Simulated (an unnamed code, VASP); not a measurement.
## Si in VASP and in the unnamed code

The input INCAR:

```
ALGO = Normal ; EDIFF = 1E-6
ENCUT = 500 ; GGA = CA
GGA_COMPAT = False ; ISIF = 2
ISMEAR = 0 ; LASPH = True
LCHARG = True ; LELF = True
LREAL = False ; LVHAR = True
LWAVE = False ; NBANDS = 16
NELM = 120 ; PREC = Accurate
SIGMA = 0.1
```

File KPOINTS:

```
k-points
0
Gamma
  6 6 4
```

File POSCAR:

```
Si
1.0
    3.8200000000      0.0000000000      0.0000000000
   -1.9100000000      3.3082170425      0.0000000000
    0.0000000000      0.0000000000      6.3200000000
Si
4
Direct
    0.3333333333      0.6666666667      0.0000000000
    0.6666666667      0.3333333333      0.5000000000
    0.3333333333      0.6666666667      0.3740000000
    0.6666666667      0.3333333333      0.8740000000
```

Input for the unnamed code:

```yaml
crystal:
  lattice:
    - [3.82, 0.0, 0.0]
    - [-1.91, 3.3082170425, 0.0]
    - [0.0, 0.0, 6.32]
  atoms:
    - { symbol: Si, position: [0.3333333333, 0.6666666667, 0.0] }
    - { symbol: Si, position: [0.6666666667, 0.3333333333, 0.5] }
    - { symbol: Si, position: [0.3333333333, 0.6666666667, 0.374] }
    - { symbol: Si, position: [0.6666666667, 0.3333333333, 0.874] }
basis:
  ecutwfc: 420
kpoints:
  mp_grid: { grid: [6, 6, 4] }
hamiltonian:
  xc: lda
  pseudopotentials: { kind: paw, paw: { folder: soft_1 } }
scf:
  occupations: { method: gaussian, width: 0.1 }
output:
  forces: true
  stress: true
  eigenvalues: true
```

Alike in both runs: task single point; functional LDA; k mesh 6 × 6 × 4; occupations gaussian, width 0.1 eV; no spin polarisation.

```csv
,VASP,unnamed code
version,VASP 6.6.1,unnamed code
potentials or method,"VASP PAW LDA potentials, release 64 (Si)","scalar-relativistic, plane waves, PAW"
plane-wave cutoff (eV),500,420
valence electrons in the cell,16,16
```

|  | VASP | unnamed code | unnamed code less VASP |
| --- | --- | --- | --- |
| gap on the k mesh at the Fermi level (eV) | 0.30 | 0.30 | +0.004 |
| least direct gap on the mesh (eV) | 0.96 | 0.95 | -0.007 |
| pressure (GPa) | -1.2 | -1.3 | -0.06 |
| traceless stress, the component that is largest in VASP (GPa) | -0.25 | -0.24 | +0.007 |
| rms of the force components (eV/Å) | 0.005 | 0.005 | +0.0002 |

The unnamed code warns that its potentials were made for another functional, while VASP's fit it. LDA's correlation is that of Perdew and Zunger in VASP and of Perdew and Wang (1992) in the unnamed code. Atom by atom the forces differ by 0.000 eV/Å (rms over components).

How long it took:

|  | VASP | unnamed code |
| --- | --- | --- |
| wall time | not given | 0.98 s |
| run on | 1 core | 2 threads |
| processor | Intel Xeon 8259CL | AMD EPYC 7R43 (Zen 3) |
| launch command | `mpirun -np 1 vasp_std > vasp.out` | `dft run input.yaml --threads 2 --pin off --max-ram 5120MiB --backend cpu --events-out ev --progress --plain --runs-dir out` |

Each run was timed once on a shared host, so it is rough. A time includes anything else that the run computed. The unnamed code was a development build. These times show the scale of the cost.
